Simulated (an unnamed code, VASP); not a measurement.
**One calculation of Nb4N, two programs**

The input INCAR:

```
SYSTEM = Nb4N
PREC = Accurate ; ENCUT = 520
EDIFF = 1E-6 ; ISMEAR = 0
SIGMA = 0.1 ; LREAL = .FALSE.
LASPH = .TRUE. ; NELM = 150
ALGO = Normal ; ISIF = 2
LWAVE = .FALSE. ; LCHARG = .TRUE.
ISPIN = 2 ; MAGMOM = 0 0 0 0 3
LORBIT = 11 ; LMAXMIX = 4
LDIPOL = .TRUE. ; IDIPOL = 3
DIPOL = 0.5 0.5 0.348 ; GGA = PE
LELF = .TRUE. ; LVHAR = .TRUE.
LVACPOTAV = .TRUE. ; NBANDS = 40
```

File KPOINTS:

```
regular mesh
0
G
  8 8 1
  0 0 0
```

The input POSCAR:

```
Nb4N
1.0
    3.3111160015      0.0000000000      0.0000000000
    0.0000000000      3.3111160015      0.0000000000
    0.0000000000      0.0000000000     21.7993006655
Nb N
4 1
Direct
    0.5000000000      0.5000000000      0.1834921249
    0.0000000000      0.0000000000      0.2594375887
    0.5000000000      0.5000000000      0.3336918596
    0.0000000000      0.0000000000      0.4036505941
    0.5000000000      0.5000000000      0.5600776306
```

Input for the unnamed code:

```yaml
crystal:
  lattice:
    - [3.3111160015, 0.0, 0.0]
    - [0.0, 3.3111160015, 0.0]
    - [0.0, 0.0, 21.7993006655]
  atoms:
    - { symbol: Nb, position: [0.5, 0.5, 0.1834921249] }
    - { symbol: Nb, position: [0.0, 0.0, 0.2594375887] }
    - { symbol: Nb, position: [0.5, 0.5, 0.3336918596] }
    - { symbol: Nb, position: [0.0, 0.0, 0.4036505941] }
    - { symbol: "N", position: [0.5, 0.5, 0.5600776306], spin: 3.0 }
basis:
  ecutwfc: 420
kpoints:
  mp_grid: { grid: [8, 8, 1] }
hamiltonian:
  xc: pbe
scf:
  occupations: { method: gaussian, width: 0.1 }
output:
  forces: true
  eigenvalues: true
  populations: true
  write_density: true
  write_potential: true
  elf: true
  volumetric_format: npy
magnetization:
  spin_polarized: true
efield:
  axis: 3
  dipole_correction: true
  ramp_width: 0.04
```

Alike in both runs: task single point; functional PBE; k mesh 8 × 8 × 1; occupations gaussian, width 0.1 eV; collinear spin.

```csv
,VASP,unnamed code
version,VASP 6.6.1,unnamed code
potentials or method,"VASP PAW PBE potentials, release 64 (Nb_sv, N)","scalar-relativistic, plane waves, PAW"
plane-wave cutoff (eV),520,420
valence electrons in the cell,57,57
```

VASP gave:

| Quantity | Value |
| --- | --- |
| gap on the k mesh at the Fermi level (eV) | none |
| rms of the force components (eV/Å) | 0.283 |
| net moment per atom (μB) | 0.42 |
| size of the moment on the site where the two differ most (μB) | 1.86 |
| work function, face that differs most (eV) | 3.70 |

Question: What did the unnamed code give for the same quantities?

Answer: gap on the k mesh at the Fermi level (eV): none; rms of the force components (eV/Å): 0.282; net moment per atom (μB): 0.42; size of the moment on the site where the two differ most (μB): 2.70; work function, face that differs most (eV): 3.69.

Site moments also hang on the region over which each program counts them. Atom by atom the forces differ by 0.006 eV/Å (rms over components). A gap of «none» marks a metal or a gap that the smearing closes. The unnamed code's warnings: xc potential rough in thin density.

Time and hardware:

|  | unnamed code | VASP |
| --- | --- | --- |
| wall time | 76 s | not given |
| run on | 1 thread | 1 core |
| processor | Arm Neoverse V1 | virtual AMD Turin |
| launch command | `dft run input.yaml --threads 1 --pin off --max-ram 3072MiB --backend cpu --events-out ev --progress --plain --runs-dir out` | `mpirun -np 1 vasp_std > vasp.out` |

Each time is that of a single run on a shared host, so it is rough. A run may also have computed things that aren't shown. The unnamed code was a development build. These times show the scale of the cost.
